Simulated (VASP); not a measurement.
# Sc (Pm-3m) in VASP: relaxation of cell and atoms with LDA

Aim: the relaxation of cell and atoms of Sc with LDA.

All numbers are computed with VASP 6.6.1; they aren't measurements. Logs are shortened: lines on timing, memory, paths and dates and some standing lists are left out, and cuts for length are marked.

### Step 1. The cell of the first run

The structure is cubic, space group Pm-3m (No. 221). The conventional cell has a = 2.643 Å, b = 2.643 Å, c = 2.643 Å, α = 90.00°, β = 90.00°, γ = 90.00°. Sc (site symmetry m-3m) has 6 Sc at 2.64 Å within 3.5 Å.

This isn't the form of Sc at room conditions, which is hcp.

### Step 2. Relaxation of cell and atoms, LDA, target pressure 20 GPa, at which the enthalpy is minimised

Input file INCAR:

```
PREC = Accurate
ENCUT = 500
EDIFF = 1E-7
ISMEAR = -1
SIGMA = 0.08
LREAL = False
LASPH = True
NELM = 120
ALGO = Normal
ISIF = 3
LWAVE = False
LCHARG = False
GGA = CA
IBRION = 2
NSW = 60
EDIFFG = -0.005
PSTRESS = 200.0
GGA_COMPAT = False
NELMIN = 4
```

Input file KPOINTS:

```
regular mesh
0
Gamma
  14 14 14
```

Input file POSCAR:

```
Sc
1.0
    2.6426705901      0.0000000000      0.0000000000
    0.0000000000      2.6426705901      0.0000000000
    0.0000000000      0.0000000000      2.6426705901
Sc
1
Direct
    0.0000000000      0.0000000000      0.0000000000
```

Potentials or basis: VASP PAW LDA potentials, release 64 (Sc_sv).

Started as:

```sh
$ cat potpaw_LDA.64/Sc_sv/POTCAR > POTCAR
$ mpirun -np 1 vasp_std > vasp.out
```

OUTCAR:

```text
PREC = Accurate
   ENCUT = 500
   EDIFF = 1E-7
   ISMEAR = -1
   LREAL = False
   LASPH = True
   NELM = 120
   ISIF = 3
   GGA = CA
   IBRION = 2
   NSW = 60
   EDIFFG = -0.005
   PSTRESS = 200.0
   NELMIN = 4

 ion  position               nearest neighbor table
   1  0.000  0.000  0.000-

  LATTYP: Found a simple cubic cell.
 ALAT       =     2.6426705901

  Lattice vectors:

 A1 = (   2.6426705901,   0.0000000000,   0.0000000000)
 A2 = (   0.0000000000,   2.6426705901,   0.0000000000)
 A3 = (   0.0000000000,   0.0000000000,   2.6426705901)

Analysis of symmetry for initial positions (statically):
=====================================================================
 Subroutine PRICEL returns:
 Original cell was already a primitive cell.

 Routine SETGRP: Setting up the symmetry group for a
 simple cubic supercell.

 Subroutine GETGRP returns: Found 48 space group operations
 (whereof 48 operations were pure point group operations)
 out of a pool of 48 trial point group operations.

The static configuration has the point symmetry O_h .

Analysis of symmetry for dynamics (positions and initial velocities):
=====================================================================
 Subroutine PRICEL returns:
 Original cell was already a primitive cell.

 Routine SETGRP: Setting up the symmetry group for a
 simple cubic supercell.

 Subroutine GETGRP returns: Found 48 space group operations
 (whereof 48 operations were pure point group operations)
 out of a pool of 48 trial point group operations.

The dynamic configuration has the point symmetry O_h .

 Subroutine INISYM returns: Found 48 space group operations
 (whereof 48 operations are pure point group operations),
 and found     1 'primitive' translations

----------------------------------------------------------------------------------------

                                     Primitive cell

  volume of cell :      18.4556

  direct lattice vectors                    reciprocal lattice vectors
     2.642670590  0.000000000  0.000000000     0.378405089  0.000000000  0.000000000
     0.000000000  2.642670590  0.000000000     0.000000000  0.378405089  0.000000000
     0.000000000  0.000000000  2.642670590     0.000000000  0.000000000  0.378405089

  length of vectors
     2.642670590  2.642670590  2.642670590     0.378405089  0.378405089  0.378405089

  position of ions in fractional coordinates (direct lattice)
     0.000000000  0.000000000  0.000000000

  ion indices of the primitive-cell ions
   primitive index   ion index
                 1           1

----------------------------------------------------------------------------------------

 KPOINTS: regular mesh

Automatic generation of k-mesh.
 Grid dimensions read from file:
 generate k-points for:   14   14   14

 Generating k-lattice:

  Cartesian coordinates                     Fractional coordinates (reciprocal lattice)
     0.027028935  0.000000000  0.000000000     0.071428571  0.000000000  0.000000000
     0.000000000  0.027028935  0.000000000     0.000000000  0.071428571  0.000000000
     0.000000000  0.000000000  0.027028935     0.000000000  0.000000000  0.071428571

  Length of vectors
     0.027028935  0.027028935  0.027028935

  Shift w.r.t. Gamma in fractional coordinates (k-lattice)
     0.000000000  0.000000000  0.000000000

 Subroutine IBZKPT returns following result:
 ===========================================

 Found    120 irreducible k-points:

 Following reciprocal coordinates:
            Coordinates               Weight
  0.000000  0.000000  0.000000      1.000000
  0.071429  0.000000  0.000000      6.000000
  0.142857  0.000000  0.000000      6.000000
  0.214286  0.000000  0.000000      6.000000
  0.285714  0.000000  0.000000      6.000000
  0.357143  0.000000  0.000000      6.000000
[... 16 lines left out ...]
  0.285714  0.214286  0.000000     24.000000
  0.357143  0.214286  0.000000     24.000000
 [... further k-points ...]
   k-points           NKPTS =    120   k-points in BZ     NKDIM =    120   number of bands    NBANDS=      9
   number of dos      NEDOS =    301   number of ions     NIONS =      1
   total plane-waves  NPLWV =   8000
   dimension x,y,z NGX =    20 NGY =   20 NGZ =   20
   dimension x,y,z NGXF=    40 NGYF=   40 NGZF=   40
   ions per type =               1
   NGX,Y,Z   is equivalent  to a cutoff of  12.58, 12.58, 12.58 a.u.
   NGXF,Y,Z  is equivalent  to a cutoff of  25.16, 25.16, 25.16 a.u.
 SYSTEM =  unknown system
   PREC   = accura    normal or accurate (medium, high low for compatibility)
   ISTART =      0    job   : 0-new  1-cont  2-samecut
   ICHARG =      2    charge: 1-file 2-atom 10-const
   ISPIN  =      1    spin polarized calculation?
   LNONCOLLINEAR =      F non collinear calculations
   LSORBIT =      F    spin-orbit coupling
   LASPH  =      T    aspherical Exc in radial PAW
   ENCUT  =  500.0 eV  36.75 Ry    6.06 a.u.   4.82  4.82  4.82*2*pi/ulx,y,z
   NELM   =    120;   NELMIN=  4; NELMDL= -5     # of ELM steps
   EDIFF  = 0.1E-06   stopping-criterion for ELM
   LREAL  =      F    real-space projection
   EDIFFG = -.5E-02   stopping-criterion for IOM
   NSW    =     60    number of steps for IOM
   IBRION =      2    ionic relax: 0-MD 1-quasi-New 2-CG
   NFREE  =      1    steps in history (QN), initial steepest desc. (CG)
   ISIF   =      3    stress and relaxation
   ISYM   =      2    0-nonsym 1-usesym 2-fastsym
   POTIM  = 0.5000    time-step for ionic-motion
   TEBEG  =    0.0;   TEEND  =   0.0 temperature during run
   PSTRESS=  200.0 pullay stress
   NELECT =      11.0000    total number of electrons
   NUPDOWN=      -1.0000    fix difference up-down
   EMIN   =  10.00;   EMAX   =-10.00  energy-range for DOS
   EFERMI =   0.00;   METHOD = LEGACY
   ISMEAR =    -1;   SIGMA  =   0.08  broadening in eV -4-tet -1-fermi 0-gaus
   EFERMI_NEDOS =   21; number of points for ismear=-14 and -15
   IALGO  =     38    algorithm
   IMIX   =      4    mixing-type and parameters
     AMIX     =   0.40;   BMIX     =  1.00
     AMIX_MAG =   1.60;   BMIX_MAG =  1.00
  volume/ion in A,a.u.               =      18.46       124.54
  Fermi-wavevector in a.u.,A,eV,Ry     =   1.377725  2.603524 25.825593  1.898128
  Thomas-Fermi vector in A             =   2.502852
   LORBIT       =      0    0 simple, 1 ext, 2 COOP (PROOUT), +10 PAW based schemes
   GGA     = CA    functional components
   LHFCALC =     F    Hartree Fock is set to
   AEXX    =    0.0000 exact exchange contribution
   IVDW    =     0    specifies the selected vdW correction
   LEPSILON=     F    determine dielectric tensor
   LRPA    =     F    only Hartree local field effects (RPA)
 conjugate gradient relaxation of ions
 non-spin polarized calculation
  energy-cutoff  :      500.00
  volume of cell :       18.46
 maximum number of plane-waves:       480
 NGX is ok and might be reduce to    20

--------------------------------------- Ionic step        1  -------------------------------------------

 number of electron      11.0000005 magnetization

 Free energy of the ion-electron system (eV)
  ---------------------------------------------------
  ext. energy  EPLUGINS =         0.00000000
  ---------------------------------------------------
  free energy    TOTEN  =        -5.84751379 eV

  energy without entropy =       -5.80269551  energy(sigma->0) =       -5.82510465

------------------------ aborting loop because EDIFF is reached ----------------------------------------

  FORCE on cell =-STRESS in cart. coord.  units (eV):
  Direction    XX          YY          ZZ          XY          YZ          ZX
  --------------------------------------------------------------------------------------
  -------------------------------------------------------------------------------------
  Total        1.5016259      1.5016259      1.5016259     -0.0000000     -0.0000000      0.0000000
  in kB      130.3596650    130.3596650    130.3596650     -0.0000000     -0.0000000      0.0000000
  external PRESSURE =     -69.6403350 kB  Pullay stress =     200.0000000 kB
[... 59 lines left out ...]
  enthalpy is  TOTEN    =        -3.5693410480 eV   P V=        2.0465642530

--------------------------------------- Ionic step        3  -------------------------------------------

 number of electron      10.9999995 magnetization

 Free energy of the ion-electron system (eV)
  ---------------------------------------------------
  ext. energy  EPLUGINS =         0.00000000
  ---------------------------------------------------
  free energy    TOTEN  =        -5.70081747 eV

  energy without entropy =       -5.65946664  energy(sigma->0) =       -5.68014205

 E-fermi :   6.0369     XC(G=0): -11.7094

 val. band max:        6.0193815042   @ k =   0.5000   0.5000   0.2857
 cond. band min:       6.0425965255   @ k =   0.5000   0.1429   0.1429
 fundamental gap:      0.0232150213
 Fermi energy:         6.0368513797

 k-point     1 :       0.0000    0.0000    0.0000
  band No.  band energies     occupation
      1     -42.4880      2.00000
      2     -20.4977      2.00000
      3     -20.4977      2.00000
      4     -20.4977      2.00000
      5       0.6357      2.00000
      6       4.8764      2.00000
      7       4.8764      2.00000
      8      11.8830      0.00000
      9      11.8830      0.00000
[... 265 lines left out ...]
 k-point    24 :       0.3571    0.2143    0.0000
  band No.  band energies     occupation
      1     -42.1239      2.00000
      2     -21.8715      2.00000
      3     -21.0480      2.00000
      4     -20.2987      2.00000
      5       4.0190      2.00000
      6       5.8797      1.75403
      7       7.4893      0.00000
      8       9.7444      0.00000
      9       9.7837      0.00000

 [... further k-points ...]

------------------------ aborting loop because EDIFF is reached ----------------------------------------

  FORCE on cell =-STRESS in cart. coord.  units (eV):
  Direction    XX          YY          ZZ          XY          YZ          ZX
  --------------------------------------------------------------------------------------
  -------------------------------------------------------------------------------------
  Total        2.1229943      2.1229943      2.1229943      0.0000000      0.0000000     -0.0000000
  in kB      199.8689918    199.8689918    199.8689918      0.0000000      0.0000000     -0.0000000
  external PRESSURE =      -0.1310082 kB  Pullay stress =     200.0000000 kB
[... 16 lines left out ...]
  FREE ENERGIE OF THE ION-ELECTRON SYSTEM (eV)
  ---------------------------------------------------
  free  energy   TOTEN  =        -5.7008174698 eV

  energy  without entropy=       -5.6594666380  energy(sigma->0) =       -5.68014205

  enthalpy is  TOTEN    =        -3.5764316390 eV   P V=        2.1243858308

 reached required accuracy - stopping structural energy minimisation
```

Run time: 32 s. Hardware: 1 thread of Intel Xeon (Emerald Rapids), shared host; peak memory 0.13 GiB.

Results:

```
Free energy                                                : -5.7008 eV
Relaxed volume                                             : 17.02 Å³/atom
Relaxed cell                                               : a = 2.572 Å, b = 2.572 Å, c = 2.572 Å, α = 90.00°, β = 90.00°, γ = 90.00°
Space group after relaxing (to 0.1 Å)                      : Pm-3m (No. 221)
Energy change on relaxing (the run minimises the enthalpy) : +146.7 meV/atom
Ionic steps                                                : 3
Pressure after relaxing                                    : 20.0 GPa
Band gap on the k mesh                                     : zero (an odd number of electrons rules out a gap without spin polarisation)
```

Step by step:
```
step  energy change (eV)  largest force (eV/Å)  pressure (GPa)  volume (Å³)
   1              0.0000                0.0000           13.04        18.46
   2              0.2316                0.0000           23.76        16.39
   3              0.1467                0.0000           19.99        17.02
```

Final structure:
```cif
data_structure
_symmetry_space_group_name_H-M 'P 1'
_symmetry_Int_Tables_number 1
_cell_length_a 2.5722
_cell_length_b 2.5722
_cell_length_c 2.5722
_cell_angle_alpha 90.000
_cell_angle_beta 90.000
_cell_angle_gamma 90.000
_cell_volume 17.02
loop_
_atom_site_label
_atom_site_type_symbol
_atom_site_fract_x
_atom_site_fract_y
_atom_site_fract_z
_atom_site_occupancy
Sc1 Sc 0.00000 0.00000 0.00000 1
```

Levels at points of the mesh, in eV from the Fermi level:
```tsv
k point	band 1	band 2	band 3	band 4	band 5	band 6	band 7	band 8	band 9
(0.00, 0.00, 0.00)	-48.52	-26.53	-26.53	-26.53	-5.40	-1.16	-1.16	5.85	5.85
(0.50, 0.00, 0.00)	-48.21	-28.33	-26.36	-26.36	-1.31	-0.17	0.43	3.11	3.11
(0.50, 0.50, 0.00)	-47.92	-28.02	-28.02	-26.21	-3.28	0.61	3.75	3.75	6.41
(0.50, 0.50, 0.50)	-47.65	-27.75	-27.75	-27.75	-1.31	-1.31	-1.31	7.61	7.61
```

Caveat: the cell is relaxed towards a set pressure, so the run minimises the enthalpy, not the energy.

The gap in the log of VASP goes by the Fermi energy; the results here count the filled bands.